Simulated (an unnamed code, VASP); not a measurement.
Two plane-wave programs on CuF

```
Cu F
1.0
     2.70614    0.00000    0.00000
    -1.35307    2.34359    0.00000
     0.00000    0.00000    6.27129
Cu F
2 2
Direct
  0.00000 0.00000 0.00000
  0.00000 0.00000 0.50000
  0.33333 0.66667 0.25000
  0.66667 0.33333 0.75000
```

Alike in both runs: task single point; functional r2SCAN; k mesh 9 × 9 × 4; occupations fermi-dirac, width 0.02 eV; no spin polarisation.

|  | VASP | unnamed code |
| --- | --- | --- |
| version | VASP 6.6.1 | unnamed code |
| potentials or method | VASP PAW PBE potentials, release 64 (Cu_sv_GW, F) | plane waves, PAW |
| plane-wave cutoff (eV) | 900 | 500 |
| valence electrons in the cell | 52 | 52 |

|  | VASP | unnamed code | unnamed code less VASP |
| --- | --- | --- | --- |
| pressure (GPa) | 7.6 | 8.3 | +0.71 |
| traceless stress, the component that is largest in VASP (GPa) | 2.53 | 2.46 | -0.071 |

VASP's potentials were made for PBE, not for r2SCAN. With one functional, cell and mesh, what is left measures potentials, basis and numerics.

How long it took:

- unnamed code: 2.5 s of wall time on 2 threads of an Arm Neoverse V2, started by `dft run input.yaml --threads 2 --pin off --max-ram 2764MiB --backend cpu --events-out ev --progress --plain --runs-dir out`.

Each time is that of a single run on a shared host, so it is rough. A run may also have computed things that aren't shown. The unnamed code was a development build. These times show the scale of the cost.
